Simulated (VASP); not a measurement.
# MnB3Ir (P6/mmm) in VASP: single point with PBE

Aim: the single point of MnB3Ir with PBE.

Everything below comes from runs of VASP 6.6.1. Logs are shortened: lines on timing, memory, paths and dates and some standing lists are left out, and cuts for length are marked.

**1. The cell of the first run**

The structure is hexagonal, space group P6/mmm (No. 191). The conventional cell has a = 3.912 Å, b = 3.912 Å, c = 4.562 Å, α = 90.00°, β = 90.00°, γ = 120.00°. Within 2.6 Å of Mn (site symmetry 6/mmm) lie 6 B at 1.96 Å and 2 Ir at 2.28 Å. B (site symmetry mmm) has 4 B at 1.96 Å and 2 Mn at 1.96 Å within 2.6 Å. Ir (site symmetry 6/mmm) has 2 Mn at 2.28 Å and 12 B at 3.00 Å within 3.1 Å.

The cell was built from a structure type or drawn by symmetry, and may not be a known phase.

**2. Single point, PBE**

Input file INCAR:

```
  PREC = Accurate
  ENCUT = 600
  EDIFF = 1E-6
  ISMEAR = 0
  SIGMA = 0.1
  LREAL = False
  LASPH = True
  NELM = 120
  ALGO = Normal
  ISIF = 2
  LWAVE = False
  LCHARG = False
  GGA = PE
  NBANDS = 28
  GGA_COMPAT = False
```

Input file KPOINTS:

```
regular mesh
0
Gamma
  12 12 8
```

Input file POSCAR:

```
MnB3Ir
1.0
    3.9119733188      0.0000000000      0.0000000000
   -1.9559866594      3.3878682730      0.0000000000
    0.0000000000      0.0000000000      4.5620026706
Mn B Ir
1 3 1
Direct
    0.0000000000      0.0000000000      0.0000000000
    0.5000000000      0.0000000000      0.0000000000
    0.0000000000      0.5000000000      0.0000000000
    0.5000000000      0.5000000000      0.0000000000
    0.0000000000      0.0000000000      0.5000000000
```

Potentials or basis: VASP PAW PBE potentials, release 64 (Mn_sv, B, Ir_sv_GW).

The run is started by

```console
> cat potpaw_PBE.64/Mn_sv/POTCAR potpaw_PBE.64/B/POTCAR potpaw_PBE.64/Ir_sv_GW/POTCAR > POTCAR
> mpirun -np 1 vasp_std > vasp.out
```

OUTCAR:

```text
PREC = Accurate
   ENCUT = 600
   EDIFF = 1E-6
   ISMEAR = 0
   LREAL = False
   LASPH = True
   NELM = 120
   ISIF = 2
   GGA = PE

 ion  position               nearest neighbor table
   1  0.000  0.000  0.000-   3 1.96   4 1.96   3 1.96   4 1.96   2 1.96   2 1.96   5 2.28   5 2.28

   2  0.500  0.000  0.000-   3 1.96   4 1.96   4 1.96   3 1.96   1 1.96   1 1.96
   3  0.000  0.500  0.000-   1 1.96   2 1.96   1 1.96   2 1.96   4 1.96   4 1.96
   4  0.500  0.500  0.000-   1 1.96   2 1.96   2 1.96   1 1.96   3 1.96   3 1.96
   5  0.000  0.000  0.500-   1 2.28   1 2.28

  LATTYP: Found a hexagonal cell.
 ALAT       =     3.9119733188
 C/A-ratio  =     1.1661640555

  Lattice vectors:

 A1 = (   3.9119733188,   0.0000000000,   0.0000000000)
 A2 = (  -1.9559866594,   3.3878682730,   0.0000000000)
 A3 = (   0.0000000000,   0.0000000000,   4.5620026706)

Analysis of symmetry for initial positions (statically):
=====================================================================
 Subroutine PRICEL returns:
 Original cell was already a primitive cell.

 Routine SETGRP: Setting up the symmetry group for a
 hexagonal supercell.

 Subroutine GETGRP returns: Found 24 space group operations
 (whereof 24 operations were pure point group operations)
 out of a pool of 24 trial point group operations.

The static configuration has the point symmetry D_6h.

Analysis of symmetry for dynamics (positions and initial velocities):
=====================================================================
 Subroutine PRICEL returns:
 Original cell was already a primitive cell.

 Routine SETGRP: Setting up the symmetry group for a
 hexagonal supercell.

 Subroutine GETGRP returns: Found 24 space group operations
 (whereof 24 operations were pure point group operations)
 out of a pool of 24 trial point group operations.

The dynamic configuration has the point symmetry D_6h.

 Subroutine INISYM returns: Found 24 space group operations
 (whereof 24 operations are pure point group operations),
 and found     1 'primitive' translations

----------------------------------------------------------------------------------------

                                     Primitive cell

  volume of cell :      60.4614

  direct lattice vectors                    reciprocal lattice vectors
     3.911973319  0.000000000  0.000000000     0.255625465  0.147585431  0.000000000
    -1.955986659  3.387868273  0.000000000     0.000000000  0.295170862  0.000000000
     0.000000000  0.000000000  4.562002671     0.000000000  0.000000000  0.219201976

  length of vectors
[... 92 lines left out ...]
   IBRION =     -1    ionic relax: 0-MD 1-quasi-New 2-CG
   NFREE  =      0    steps in history (QN), initial steepest desc. (CG)
   ISIF   =      2    stress and relaxation
   ISYM   =      2    0-nonsym 1-usesym 2-fastsym
   POTIM  = 0.5000    time-step for ionic-motion
   TEBEG  =    0.0;   TEEND  =   0.0 temperature during run
   PSTRESS=    0.0 pullay stress
   NELECT =      41.0000    total number of electrons
   NUPDOWN=      -1.0000    fix difference up-down
   EMIN   =  10.00;   EMAX   =-10.00  energy-range for DOS
   EFERMI =   0.00;   METHOD = LEGACY
   ISMEAR =     0;   SIGMA  =   0.10  broadening in eV -4-tet -1-fermi 0-gaus
   EFERMI_NEDOS =   21; number of points for ismear=-14 and -15
   IALGO  =     38    algorithm
   IMIX   =      4    mixing-type and parameters
     AMIX     =   0.40;   BMIX     =  1.00
     AMIX_MAG =   1.60;   BMIX_MAG =  1.00
  volume/ion in A,a.u.               =      12.09        81.60
  Fermi-wavevector in a.u.,A,eV,Ry     =   1.438280  2.717955 28.145687  2.068650
  Thomas-Fermi vector in A             =   2.557264
   LORBIT       =      0    0 simple, 1 ext, 2 COOP (PROOUT), +10 PAW based schemes
   GGA     = PE    functional components
   LHFCALC =     F    Hartree Fock is set to
   AEXX    =    0.0000 exact exchange contribution
   IVDW    =     0    specifies the selected vdW correction
   LEPSILON=     F    determine dielectric tensor
   LRPA    =     F    only Hartree local field effects (RPA)
 non-spin polarized calculation
 Gauss-broadening in eV      SIGMA  =   0.10
  energy-cutoff  :      600.00
  volume of cell :       60.46
 maximum number of plane-waves:      2046
 NGX is ok and might be reduce to    32
   NGX = 15   NGY = 15   NGZ = 19

 number of electron      40.9999998 magnetization

 Free energy of the ion-electron system (eV)
  ---------------------------------------------------
  ext. energy  EPLUGINS =         0.00000000
  ---------------------------------------------------
  free energy    TOTEN  =       -34.07727033 eV

  energy without entropy =      -34.05597919  energy(sigma->0) =      -34.06662476

 E-fermi :   6.4057     XC(G=0): -11.4856

 val. band max:        6.4036517529   @ k =   0.3333   0.0833   0.0000
 cond. band min:       6.4097666909   @ k =   0.4167   0.0833   0.3750
 fundamental gap:      0.0061149380
 Fermi energy:         6.4056730447

 k-point     1 :       0.0000    0.0000    0.0000
  band No.  band energies     occupation
      1     -85.1732      2.00000
      2     -72.8660      2.00000
      3     -42.9450      2.00000
      4     -41.7698      2.00000
      5     -41.7698      2.00000
      6     -41.6107      2.00000
[... 733 lines left out ...]
     27      12.5308      0.00000
     28      12.7225      0.00000

 [... further k-points ...]

------------------------ aborting loop because EDIFF is reached ----------------------------------------

  FORCE on cell =-STRESS in cart. coord.  units (eV):
  Direction    XX          YY          ZZ          XY          YZ          ZX
  --------------------------------------------------------------------------------------
  -------------------------------------------------------------------------------------
  Total       -0.3742384     -0.3742384     -0.3271038      0.0000000     -0.0000000     -0.0000000
  in kB       -9.9170148     -9.9170148     -8.6679855      0.0000000     -0.0000000     -0.0000000
  external PRESSURE =      -9.5006717 kB  Pullay stress =       0.0000000 kB

 VOLUME and BASIS-vectors are now :
 -----------------------------------------------------------------------------
  energy-cutoff  :      600.00
  volume of cell :       60.46
      direct lattice vectors                 reciprocal lattice vectors
     3.911973319  0.000000000  0.000000000     0.255625465  0.147585431  0.000000000
    -1.955986659  3.387868273  0.000000000     0.000000000  0.295170862  0.000000000
     0.000000000  0.000000000  4.562002671     0.000000000  0.000000000  0.219201976

 POSITION                                       TOTAL-FORCE (eV/Angst)
 -----------------------------------------------------------------------------------
      0.00000      0.00000      0.00000        -0.000000      0.000000      0.000000
      1.95599      0.00000      0.00000         0.000000      0.000000      0.000000
     -0.97799      1.69393      0.00000         0.000000      0.000000      0.000000
      0.97799      1.69393      0.00000         0.000000      0.000000      0.000000
      0.00000      0.00000      2.28100        -0.000000      0.000000      0.000000
 -----------------------------------------------------------------------------------
    total drift:                                0.000000      0.000000     -0.000000

  FREE ENERGIE OF THE ION-ELECTRON SYSTEM (eV)
  ---------------------------------------------------
  free  energy   TOTEN  =       -34.0772703321 eV

  energy  without entropy=      -34.0559791856  energy(sigma->0) =      -34.06662476
```

OSZICAR:

```text
N       E                     dE             d eps       ncg     rms          rms(c)
DAV:   1     0.584865650344E+03    0.58487E+03   -0.24638E+04  5808   0.182E+03
DAV:   2     0.796043198668E+01   -0.57691E+03   -0.56129E+03  5384   0.598E+02
DAV:   3    -0.397783298076E+02   -0.47739E+02   -0.45842E+02  7736   0.178E+02
DAV:   4    -0.435722792416E+02   -0.37939E+01   -0.37339E+01  9772   0.434E+01
DAV:   5    -0.436585684166E+02   -0.86289E-01   -0.85761E-01  7100   0.613E+00    0.632E+01
DAV:   6    -0.439309030802E+02   -0.27233E+00   -0.22937E+02  7588   0.681E+01    0.803E+01
DAV:   7    -0.359882387579E+02    0.79427E+01   -0.22111E+01  7736   0.478E+01    0.390E+01
DAV:   8    -0.422123293005E+02   -0.62241E+01   -0.53775E+01  7880   0.118E+02    0.532E+01
DAV:   9    -0.352698639078E+02    0.69425E+01   -0.29461E+01  8084   0.567E+01    0.750E+00
DAV:  10    -0.340748553819E+02    0.11950E+01   -0.66027E+00  8304   0.148E+01    0.385E+00
DAV:  11    -0.340891070959E+02   -0.14252E-01   -0.31975E-01  8296   0.669E+00    0.244E+00
DAV:  12    -0.340775276797E+02    0.11579E-01   -0.39584E-02  9300   0.296E+00    0.900E-01
DAV:  13    -0.340793448284E+02   -0.18171E-02   -0.53330E-03  7308   0.133E+00    0.548E-01
DAV:  14    -0.340773479028E+02    0.19969E-02   -0.48723E-03  8268   0.123E+00    0.268E-01
DAV:  15    -0.340772848484E+02    0.63054E-04   -0.31343E-04  7804   0.181E-01    0.604E-02
DAV:  16    -0.340772751956E+02    0.96529E-05   -0.21955E-05  8376   0.568E-02    0.272E-02
DAV:  17    -0.340772705693E+02    0.46262E-05   -0.15046E-05  7404   0.421E-02    0.166E-02
DAV:  18    -0.340772703321E+02    0.23722E-06   -0.11811E-06  3480   0.229E-02
   1 F= -.34077270E+02 E0= -.34066625E+02  d E =-.212911E-01
```

It took 3.8 min on 1 thread of Intel Xeon Platinum 8375C at 2.90GHz (Ice Lake), shared host; peak memory 0.34 GiB.

What came out:

| Quantity | Value |
| --- | --- |
| Free energy | -34.0773 eV |
| Pressure | -1.0 GPa |
| Band gap on the k mesh | zero (an odd number of electrons rules out a gap without spin polarisation) |

Levels at points of the mesh, in eV from the Fermi level:
```csv
k point,band 19,band 20,band 21,band 22,band 23,band 24
"(0.00, 0.00, 0.00)",-2.21,-0.80,-0.80,1.24,1.24,4.02
"(0.50, 0.00, 0.00)",-0.19,0.55,0.94,1.01,1.20,2.44
"(0.00, 0.00, 0.50)",-1.33,-1.33,-1.28,0.05,0.05,3.71
"(0.50, 0.00, 0.50)",-1.09,-0.37,-0.19,0.02,1.00,1.43
```

Caveat: spin-orbit coupling is left out, which moves the levels of the heavy elements; the run has no spin polarisation. Spin polarisation is off, so any magnetic state and its effect on volume and gap are missing.
